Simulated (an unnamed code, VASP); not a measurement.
Two plane-wave programs on Mg2Sn

```xyz
3
Lattice="0.0000 3.3802 3.3802 3.3802 0.0000 3.3802 3.3802 3.3802 0.0000" Properties=species:S:1:pos:R:3 pbc="T T T"
Mg    1.6901    1.6901    1.6901
Mg    5.0702    5.0702    5.0702
Sn    0.0000    0.0000    0.0000
```

Alike in both runs: task single point; functional LDA; k mesh 6 × 6 × 6; occupations gaussian, width 0.1 eV; no spin polarisation.

|  | VASP | unnamed code |
| --- | --- | --- |
| version | VASP 6.6.1 | unnamed code |
| potentials or method | VASP PAW LDA potentials, release 64 (Mg, Sn_d) | scalar-relativistic, plane waves, PAW |
| plane-wave cutoff (eV) | 600 | 420 |
| valence electrons in the cell | 18 | 34 |

```csv
,VASP,unnamed code,unnamed code less VASP
gap on the k mesh at the Fermi level (eV),none,none,-
pressure (GPa),-2.1,-1.9,+0.24
```

The unnamed code warns that its potentials were made for another functional, while VASP's fit it. LDA's correlation is that of Perdew and Zunger in VASP and of Perdew and Wang (1992) in the unnamed code. A gap of «none» marks a metal or a gap that the smearing closes. VASP's potentials hold 18 valence electrons a cell and the unnamed code's 34, so a difference there can come from the potentials and not from the codes.

Time and hardware:

|  | VASP | unnamed code |
| --- | --- | --- |
| wall time | not given | 1.6 s |
| run on | 1 core | 2 threads |
| processor | Intel Xeon 8259CL | Intel Xeon Platinum 8259CL (Skylake/Cascade Lake) |
| launch command | `mpirun -np 1 vasp_std > vasp.out` | `dft run input.yaml --threads 2 --pin off --max-ram 5120MiB --backend cpu --events-out ev --progress --plain --runs-dir out` |

Each run was timed once on a shared host, so it is rough. A run may also have computed things that aren't shown. The unnamed code was a development build. These times show the scale of the cost.
